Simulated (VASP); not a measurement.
In2Sb: single point with r2SCAN

Crystal: In2Sb.

```
In Sb
1.0
     5.25300    0.00000    0.00000
    -2.62650    4.54923    0.00000
     0.00000    0.00000    6.44732
In Sb
4 2
Direct
  0.66667 0.33333 0.25000
  0.33333 0.66667 0.75000
  0.00000 0.00000 0.50000
  0.00000 0.00000 0.00000
  0.66667 0.33333 0.75000
  0.33333 0.66667 0.25000
```

This cell differs from its parent crystal: strain -0.030 along x and y, +0.000 along z.

```yaml
Program: VASP 6.6.1
Task: single point
Functional: r2SCAN
Potentials_or_basis: VASP PAW PBE potentials, release 64 (In_d, Sb)
Cutoff: 550 eV
k_mesh: 12 × 12 × 8
Occupations: gaussian, width 0.15 eV
Spin: no spin polarisation
Dipole_correction: no
Further_INCAR_settings: ALGO = Normal; EDIFF = 1e-06; NBANDS = 40
```

```
Pressure               : 3.3 GPa
Band gap on the k mesh : zero (bands 31 and 32 overlap by 2.52 eV)
```

Stress tensor (GPa, compression positive):
```
4.10 0.00 0.00
0.00 4.10 0.00
0.00 0.00 1.57
```

Levels at points of the mesh, in eV from the Fermi level:
| k point | band 27 | band 28 | band 29 | band 30 | band 31 | band 32 | band 33 | band 34 | band 35 | band 36 |
| --- | --- | --- | --- | --- | --- | --- | --- | --- | --- | --- |
| (0.00, 0.00, 0.00) | -2.93 | -2.24 | -2.24 | -1.06 | -0.93 | -0.51 | -0.51 | 0.37 | 0.59 | 2.28 |
| (0.50, 0.00, 0.00) | -4.28 | -4.10 | -2.00 | -1.71 | -1.40 | 1.37 | 1.84 | 2.56 | 3.84 | 3.85 |
| (0.00, 0.00, 0.50) | -2.32 | -2.32 | -2.32 | -2.32 | -1.23 | -1.23 | -0.48 | -0.48 | -0.48 | -0.48 |
| (0.50, 0.00, 0.50) | -3.71 | -3.71 | -0.67 | -0.67 | 0.64 | 0.64 | 2.99 | 2.99 | 3.33 | 3.33 |

It took 54 min on 1 thread of Oxide Virtual Turin-like Processor, with other jobs on the host, peak memory 0.62 GiB.

Caveat: the cell differs from its parent crystal (strain -0.030 along x and y, +0.000 along z); the cell stands under pressure; the PAW data sets were made with another functional, which shifts forces and pressure a little; spin-orbit coupling is left out, which moves the levels of the heavy elements.
